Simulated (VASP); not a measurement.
# Na (Im-3m) in VASP: a series of runs

The runs below take Na through relaxation of cell and atoms, with PBEsol.

Everything below comes from runs of VASP 6.6.1. Logs are shortened: lines on timing, memory, paths and dates and some standing lists are left out, and cuts for length are marked.

### Step 1. The cell of the first run

The structure is cubic, space group Im-3m (No. 229). Conventional cell: a = 4.176 Å, b = 4.176 Å, c = 4.176 Å, α = 90.00°, β = 90.00°, γ = 90.00°. Na (site symmetry m-3m) has 14 Na at 3.62 to 4.18 Å within 4.8 Å.

### Step 2. Relaxation of cell and atoms, PBEsol

INCAR reads:

```
SYSTEM = Na
  PREC = Accurate
  ENCUT = 600
  EDIFF = 1E-7
  ISMEAR = 0
  SIGMA = 0.1
  LREAL = .False.
  LASPH = .True.
  NELM = 80
  ALGO = Normal
  ISIF = 3
  LWAVE = .False.
  LCHARG = .False.
  GGA = PS
  IBRION = 2
  NSW = 80
  EDIFFG = -0.01
```

KPOINTS reads:

```
Automatic mesh
0
Gamma
  14 14 14
  0 0 0
```

POSCAR reads:

```
Na
1.0
   -2.0882015783      2.0882015783      2.0882015783
    2.0882015783     -2.0882015783      2.0882015783
    2.0882015783      2.0882015783     -2.0882015783
Na
1
Direct
    0.0000000000      0.0000000000      0.0000000000
```

Potentials or basis: VASP PAW PBE potentials, release 64 (Na_pv).

Command:

```bash
cat potpaw_PBE.64/Na_pv/POTCAR > POTCAR
mpirun -np 1 vasp_std > vasp.out
```

OUTCAR:

```text
SYSTEM = Na
   PREC = Accurate
   ENCUT = 600
   EDIFF = 1E-7
   ISMEAR = 0
   LREAL = .False.
   LASPH = .True.
   NELM = 80
   ISIF = 3
   GGA = PS
   IBRION = 2
   NSW = 80
   EDIFFG = -0.01

 ion  position               nearest neighbor table
   1  0.000  0.000  0.000-

  LATTYP: Found a body centered cubic cell.
 ALAT       =     4.1764031566

  Lattice vectors:

 A1 = (  -2.0882015783,   2.0882015783,   2.0882015783)
 A2 = (   2.0882015783,  -2.0882015783,   2.0882015783)
 A3 = (   2.0882015783,   2.0882015783,  -2.0882015783)

Analysis of symmetry for initial positions (statically):
=====================================================================
 Subroutine PRICEL returns:
 Original cell was already a primitive cell.

 Routine SETGRP: Setting up the symmetry group for a
 body centered cubic supercell.

 Subroutine GETGRP returns: Found 48 space group operations
 (whereof 48 operations were pure point group operations)
 out of a pool of 48 trial point group operations.

The static configuration has the point symmetry O_h .

Analysis of symmetry for dynamics (positions and initial velocities):
=====================================================================
 Subroutine PRICEL returns:
 Original cell was already a primitive cell.

 Routine SETGRP: Setting up the symmetry group for a
 body centered cubic supercell.

 Subroutine GETGRP returns: Found 48 space group operations
 (whereof 48 operations were pure point group operations)
 out of a pool of 48 trial point group operations.

The dynamic configuration has the point symmetry O_h .

 Subroutine INISYM returns: Found 48 space group operations
 (whereof 48 operations are pure point group operations),
 and found     1 'primitive' translations

----------------------------------------------------------------------------------------

                                     Primitive cell

  volume of cell :      36.4231

  direct lattice vectors                    reciprocal lattice vectors
    -2.088201578  2.088201578  2.088201578     0.000000000  0.239440486  0.239440486
     2.088201578 -2.088201578  2.088201578     0.239440486  0.000000000  0.239440486
     2.088201578  2.088201578 -2.088201578     0.239440486  0.239440486  0.000000000

  length of vectors
     3.616871230  3.616871230  3.616871230     0.338619982  0.338619982  0.338619982

  position of ions in fractional coordinates (direct lattice)
     0.000000000  0.000000000  0.000000000

  ion indices of the primitive-cell ions
   primitive index   ion index
                 1           1

----------------------------------------------------------------------------------------

 KPOINTS: Automatic mesh

Automatic generation of k-mesh.
 Grid dimensions read from file:
 generate k-points for:   14   14   14

 Generating k-lattice:

  Cartesian coordinates                     Fractional coordinates (reciprocal lattice)
     0.000000000  0.017102892  0.017102892     0.071428571  0.000000000  0.000000000
     0.017102892  0.000000000  0.017102892     0.000000000  0.071428571  0.000000000
     0.017102892  0.017102892  0.000000000     0.000000000  0.000000000  0.071428571

  Length of vectors
     0.024187142  0.024187142  0.024187142

  Shift w.r.t. Gamma in fractional coordinates (k-lattice)
     0.000000000  0.000000000  0.000000000

 Subroutine IBZKPT returns following result:
 ===========================================

 Found    104 irreducible k-points:

 Following reciprocal coordinates:
            Coordinates               Weight
  0.000000  0.000000  0.000000      1.000000
  0.071429  0.000000  0.000000     12.000000
  0.142857  0.000000  0.000000     12.000000
  0.214286  0.000000  0.000000     12.000000
  0.285714  0.000000  0.000000     12.000000
  0.357143  0.000000  0.000000     12.000000
[... 16 lines left out ...]
  0.285714  0.285714  0.000000     24.000000
  0.357143  0.285714  0.000000     24.000000
 [... further k-points ...]
   k-points           NKPTS =    104   k-points in BZ     NKDIM =    104   number of bands    NBANDS=      7
   number of dos      NEDOS =    301   number of ions     NIONS =      1
   total plane-waves  NPLWV =  27000
   dimension x,y,z NGX =    30 NGY =   30 NGZ =   30
   dimension x,y,z NGXF=    60 NGYF=   60 NGZF=   60
   ions per type =               1
   NGX,Y,Z   is equivalent  to a cutoff of  13.79, 13.79, 13.79 a.u.
   NGXF,Y,Z  is equivalent  to a cutoff of  27.58, 27.58, 27.58 a.u.
 SYSTEM =  Na
   PREC   = accura    normal or accurate (medium, high low for compatibility)
   ISTART =      0    job   : 0-new  1-cont  2-samecut
   ICHARG =      2    charge: 1-file 2-atom 10-const
   ISPIN  =      1    spin polarized calculation?
   LNONCOLLINEAR =      F non collinear calculations
   LSORBIT =      F    spin-orbit coupling
   LASPH  =      T    aspherical Exc in radial PAW
   ENCUT  =  600.0 eV  44.10 Ry    6.64 a.u.   7.22  7.22  7.22*2*pi/ulx,y,z
   NELM   =     80;   NELMIN=  2; NELMDL= -5     # of ELM steps
   EDIFF  = 0.1E-06   stopping-criterion for ELM
   LREAL  =      F    real-space projection
   EDIFFG = -.1E-01   stopping-criterion for IOM
   NSW    =     80    number of steps for IOM
   IBRION =      2    ionic relax: 0-MD 1-quasi-New 2-CG
   NFREE  =      1    steps in history (QN), initial steepest desc. (CG)
   ISIF   =      3    stress and relaxation
   ISYM   =      2    0-nonsym 1-usesym 2-fastsym
   POTIM  = 0.5000    time-step for ionic-motion
   TEBEG  =    0.0;   TEEND  =   0.0 temperature during run
   PSTRESS=    0.0 pullay stress
   NELECT =       7.0000    total number of electrons
   NUPDOWN=      -1.0000    fix difference up-down
   EMIN   =  10.00;   EMAX   =-10.00  energy-range for DOS
   EFERMI =   0.00;   METHOD = LEGACY
   ISMEAR =     0;   SIGMA  =   0.10  broadening in eV -4-tet -1-fermi 0-gaus
   EFERMI_NEDOS =   21; number of points for ismear=-14 and -15
   IALGO  =     38    algorithm
   IMIX   =      4    mixing-type and parameters
     AMIX     =   0.40;   BMIX     =  1.00
     AMIX_MAG =   1.60;   BMIX_MAG =  1.00
  volume/ion in A,a.u.               =      36.42       245.80
  Fermi-wavevector in a.u.,A,eV,Ry     =   0.944746  1.785311 12.143814  0.892545
  Thomas-Fermi vector in A             =   2.072581
   LORBIT       =      0    0 simple, 1 ext, 2 COOP (PROOUT), +10 PAW based schemes
   GGA     = PS    functional components
   LHFCALC =     F    Hartree Fock is set to
   AEXX    =    0.0000 exact exchange contribution
   IVDW    =     0    specifies the selected vdW correction
   LEPSILON=     F    determine dielectric tensor
   LRPA    =     F    only Hartree local field effects (RPA)
 conjugate gradient relaxation of ions
 non-spin polarized calculation
 Gauss-broadening in eV      SIGMA  =   0.10
  energy-cutoff  :      600.00
  volume of cell :       36.42
 maximum number of plane-waves:      1264
 NGX is ok and might be reduce to    30
   NGX = 15   NGY = 15   NGZ = 15

 number of electron       6.9999990 magnetization

 Free energy of the ion-electron system (eV)
  ---------------------------------------------------
  ext. energy  EPLUGINS =         0.00000000
  ---------------------------------------------------
  free energy    TOTEN  =        -1.40046020 eV

  energy without entropy =       -1.39744114  energy(sigma->0) =       -1.39895067

 E-fermi :   0.3297     XC(G=0):  -6.5478

 val. band max:        0.3026986138   @ k =  -0.3571   0.4286   0.1429
 cond. band min:       0.3838165049   @ k =   0.3571   0.0714   0.0714
 fundamental gap:      0.0811178911
 Fermi energy:         0.3296832716

 k-point     1 :       0.0000    0.0000    0.0000
  band No.  band energies     occupation
      1     -24.4155      2.00000
      2     -24.4155      2.00000
      3     -24.4155      2.00000
      4      -2.9592      2.00000
      5      12.2030      0.00000
      6      12.2030      0.00000
      7      12.2030      0.00000

 k-point     2 :       0.0714    0.0000    0.0000
  band No.  band energies     occupation
      1     -24.4175      2.00000
      2     -24.4162      2.00000
      3     -24.4155      2.00000
      4      -2.8681      2.00000
      5      11.0019      0.00000
      6      11.6150      0.00000
      7      11.8589      0.00000

 k-point     3 :       0.1429    0.0000    0.0000
  band No.  band energies     occupation
      1     -24.4228      2.00000
      2     -24.4180      2.00000
      3     -24.4155      2.00000
      4      -2.5960      2.00000
      5       9.1125      0.00000
      6      10.7539      0.00000
      7      11.2506      0.00000

 k-point     4 :       0.2143    0.0000    0.0000
  band No.  band energies     occupation
      1     -24.4306      2.00000
      2     -24.4206      2.00000
      3     -24.4155      2.00000
      4      -2.1457      2.00000
      5       7.2947      0.00000
      6      10.0012      0.00000
      7      10.6840      0.00000

 k-point     5 :       0.2857    0.0000    0.0000
  band No.  band energies     occupation
      1     -24.4391      2.00000
      2     -24.4235      2.00000
      3     -24.4155      2.00000
      4      -1.5220      2.00000
      5       5.6029      0.00000
      6       9.4044      0.00000
      7      10.2274      0.00000
[... 161 lines left out ...]
 k-point    22 :       0.3571    0.2143    0.0000
  band No.  band energies     occupation
      1     -24.4484      2.00000
      2     -24.4338      2.00000
      3     -24.4195      2.00000
      4       1.2881      0.00000
      5       2.5623      0.00000
      6       4.9976      0.00000
      7       8.6318      0.00000

 k-point    23 :       0.2857    0.2857    0.0000
  band No.  band energies     occupation
      1     -24.4463      2.00000
      2     -24.4360      2.00000
      3     -24.4200      2.00000
      4       1.2188      0.00000
      5       3.2902      0.00000
      6       4.1080      0.00000
      7       8.5475      0.00000

 k-point    24 :       0.3571    0.2857    0.0000
  band No.  band energies     occupation
      1     -24.4447      2.00000
      2     -24.4388      2.00000
      3     -24.4202      2.00000
      4       2.0743      0.00000
      5       2.5017      0.00000
      6       3.8072      0.00000
      7       8.4652      0.00000

 [... further k-points ...]

------------------------ aborting loop because EDIFF is reached ----------------------------------------

  FORCE on cell =-STRESS in cart. coord.  units (eV):
  Direction    XX          YY          ZZ          XY          YZ          ZX
  --------------------------------------------------------------------------------------
  -------------------------------------------------------------------------------------
  Total       -0.0091870     -0.0091870     -0.0091870      0.0000000      0.0000000     -0.0000000
  in kB       -0.4041163     -0.4041163     -0.4041163      0.0000000      0.0000000     -0.0000000
  external PRESSURE =      -0.4041163 kB  Pullay stress =       0.0000000 kB

 VOLUME and BASIS-vectors are now :
 -----------------------------------------------------------------------------
  energy-cutoff  :      600.00
  volume of cell :       36.42
      direct lattice vectors                 reciprocal lattice vectors
    -2.088201578  2.088201578  2.088201578     0.000000000  0.239440486  0.239440486
     2.088201578 -2.088201578  2.088201578     0.239440486  0.000000000  0.239440486
     2.088201578  2.088201578 -2.088201578     0.239440486  0.239440486  0.000000000

 POSITION                                       TOTAL-FORCE (eV/Angst)
 -----------------------------------------------------------------------------------
      0.00000      0.00000      0.00000         0.000000     -0.000000      0.000000
 -----------------------------------------------------------------------------------
    total drift:                               -0.000000     -0.000000      0.000000

  FREE ENERGIE OF THE ION-ELECTRON SYSTEM (eV)
  ---------------------------------------------------
  free  energy   TOTEN  =        -1.4004601955 eV

  energy  without entropy=       -1.3974411404  energy(sigma->0) =       -1.39895067

 reached required accuracy - stopping structural energy minimisation
```

Wall time 48 s (1 thread of Intel Xeon 8259CL, shared host); peak memory 0.17 GiB.

What came out:

```yaml
Free_energy: -1.4005 eV
Pressure_after_relaxing: 0.0 GPa
Band_gap_on_the_k_mesh: zero (an odd number of electrons rules out a gap without spin polarisation)
```

Final structure:
```
Na
1.0
    -2.08820    2.08820    2.08820
     2.08820   -2.08820    2.08820
     2.08820    2.08820   -2.08820
Na
1
Cartesian
  0.0000 0.0000 0.0000
```

Caveat: the relaxation stopped at its first step, so nothing moved; the PAW data sets were made with another functional, which shifts forces and pressure a little.

### Step 3. Relaxation of cell and atoms, PBEsol

This run uses another cell than the first one, of 47.58 Å³/atom.

INCAR reads:

```
PREC = Accurate
ENCUT = 600
EDIFF = 1E-6
ISMEAR = 0
SIGMA = 0.1
LREAL = F
LASPH = T
NELM = 80
ALGO = Normal
ISIF = 3
LWAVE = F
LCHARG = F
GGA = PS
IBRION = 2
NSW = 80
EDIFFG = -0.01
```

KPOINTS reads:

```
regular mesh
0
Gamma
  14 14 14
```

POSCAR reads:

```
Na
1.0
   -2.2827748779      2.2827748779      2.2827748779
    2.2827748779     -2.2827748779      2.2827748779
    2.2827748779      2.2827748779     -2.2827748779
Na
1
Direct
    0.0000000000      0.0000000000      0.0000000000
```

Potentials or basis: VASP PAW PBE potentials, release 64 (Na_pv).

Command:

```bash
cat potpaw_PBE.64/Na_pv/POTCAR > POTCAR
mpirun -np 1 vasp_std > vasp.out
```

OUTCAR:

```text
PREC = Accurate
   ENCUT = 600
   EDIFF = 1E-6
   ISMEAR = 0
   LREAL = F
   LASPH = T
   NELM = 80
   ISIF = 3
   GGA = PS
   IBRION = 2
   NSW = 80
   EDIFFG = -0.01

 ion  position               nearest neighbor table
   1  0.000  0.000  0.000-

  LATTYP: Found a body centered cubic cell.
 ALAT       =     4.5655497558

  Lattice vectors:

 A1 = (  -2.2827748779,   2.2827748779,   2.2827748779)
 A2 = (   2.2827748779,  -2.2827748779,   2.2827748779)
 A3 = (   2.2827748779,   2.2827748779,  -2.2827748779)

Analysis of symmetry for initial positions (statically):
=====================================================================
 Subroutine PRICEL returns:
 Original cell was already a primitive cell.

 Routine SETGRP: Setting up the symmetry group for a
 body centered cubic supercell.

 Subroutine GETGRP returns: Found 48 space group operations
 (whereof 48 operations were pure point group operations)
 out of a pool of 48 trial point group operations.

The static configuration has the point symmetry O_h .

Analysis of symmetry for dynamics (positions and initial velocities):
[... 160 lines left out ...]
------------------------ aborting loop because EDIFF is reached ----------------------------------------

  FORCE on cell =-STRESS in cart. coord.  units (eV):
  Direction    XX          YY          ZZ          XY          YZ          ZX
  --------------------------------------------------------------------------------------
  -------------------------------------------------------------------------------------
  Total       -0.3845018     -0.3845018     -0.3845018     -0.0000000     -0.0000000      0.0000000
  in kB      -12.9467202    -12.9467202    -12.9467202     -0.0000000     -0.0000000      0.0000000
  external PRESSURE =     -12.9467202 kB  Pullay stress =       0.0000000 kB
[... 22 lines left out ...]
--------------------------------------- Ionic step        2  -------------------------------------------

 number of electron       6.9999993 magnetization

 E-fermi :  -0.2090     XC(G=0):  -6.0144

 val. band max:       -0.2353290109   @ k =  -0.3571   0.4286   0.1429
 cond. band min:      -0.1622758415   @ k =   0.3571   0.0714   0.0714
 fundamental gap:      0.0730531694
 Fermi energy:        -0.2090223136

 k-point     1 :       0.0000    0.0000    0.0000
  band No.  band energies     occupation
      1     -25.1494      2.00000
      2     -25.1494      2.00000
      3     -25.1494      2.00000
      4      -3.0782      2.00000
      5      10.3456      0.00000
      6      10.3456      0.00000
      7      10.3456      0.00000
[... 369 lines left out ...]
--------------------------------------- Ionic step        6  -------------------------------------------

 number of electron       7.0000004 magnetization

 Free energy of the ion-electron system (eV)
  ---------------------------------------------------
  ext. energy  EPLUGINS =         0.00000000
  ---------------------------------------------------
  free energy    TOTEN  =        -1.40198257 eV

  energy without entropy =       -1.39896992  energy(sigma->0) =       -1.40047624

 E-fermi :   0.3492     XC(G=0):  -6.5660

 val. band max:        0.3222037480   @ k =  -0.3571   0.4286   0.1429
 cond. band min:       0.4036068708   @ k =   0.3571   0.0714   0.0714
 fundamental gap:      0.0814031228
 Fermi energy:         0.3492127983

 k-point     1 :       0.0000    0.0000    0.0000
  band No.  band energies     occupation
      1     -24.3901      2.00000
      2     -24.3901      2.00000
      3     -24.3901      2.00000
      4      -2.9542      2.00000
      5      12.2674      0.00000
      6      12.2674      0.00000
      7      12.2674      0.00000
[... 258 lines left out ...]
  FREE ENERGIE OF THE ION-ELECTRON SYSTEM (eV)
  ---------------------------------------------------
  free  energy   TOTEN  =        -1.4019825685 eV

  energy  without entropy=       -1.3989699175  energy(sigma->0) =       -1.40047624

 reached required accuracy - stopping structural energy minimisation
```

OSZICAR:

```text
N       E                     dE             d eps       ncg     rms          rms(c)
DAV:   1     0.238366987536E+02    0.23837E+02   -0.39680E+03  1463   0.852E+02
DAV:   2    -0.786876644024E+00   -0.24624E+02   -0.24615E+02  1505   0.148E+02
DAV:   3    -0.133989761496E+01   -0.55302E+00   -0.55302E+00  1974   0.326E+01
[... 39 lines left out ...]
DAV:   4    -0.140198304002E+01    0.63000E-04   -0.64353E-05  1470   0.194E-01    0.195E-03
DAV:   5    -0.140198262106E+01    0.41896E-06   -0.26774E-07   791   0.126E-02
   5 F= -.14019826E+01 E0= -.14004762E+01  d E =-.578212E-01
       N       E                     dE             d eps       ncg     rms          rms(c)
DAV:   1    -0.140198287270E+01    0.16732E-06   -0.11304E-05  1456   0.745E-02    0.444E-03
DAV:   2    -0.140198256846E+01    0.30423E-06   -0.38746E-07   728   0.136E-02
   6 F= -.14019826E+01 E0= -.14004762E+01  d E =0.525968E-07
```

Run time: 1.8 min. Hardware: 1 thread of Intel Xeon 8259CL, shared host; peak memory 0.19 GiB.

What came out:

| Property | Result |
| --- | --- |
| Free energy | -1.4020 eV |
| Relaxed volume | 36.18 Å³/atom |
| Relaxed cell | a = 3.609 Å, b = 3.609 Å, c = 3.609 Å, α = 109.47°, β = 109.47°, γ = 109.47° |
| Space group after relaxing (to 0.1 Å) | Im-3m (No. 229) |
| Energy gained by relaxing | 57.8 meV/atom |
| Ionic steps | 6 |
| Pressure after relaxing | 0.0 GPa |
| Band gap on the k mesh | zero (an odd number of electrons rules out a gap without spin polarisation) |

The path:
```
step  energy change (eV)  largest force (eV/Å)  pressure (GPa)  volume (Å³)
   1              0.0000                0.0000           -1.29        47.58
   2             -0.0201                0.0000           -1.17        44.98
   3             -0.0562                0.0000           -0.31        37.76
   4             -0.0577                0.0000            0.08        35.82
   5             -0.0578                0.0000           -0.05        36.18
   6             -0.0578                0.0000           -0.01        36.18
```

Final structure:
```xyz
1
Lattice="-2.0835 2.0835 2.0835 2.0835 -2.0835 2.0835 2.0835 2.0835 -2.0835" Properties=species:S:1:pos:R:3 pbc="T T T"
Na    2.0835    2.0835    2.0835
```

Caveat: the volume moved by over 15 % at a fixed basis, so the end points are rough; the PAW data sets were made with another functional, which shifts forces and pressure a little.
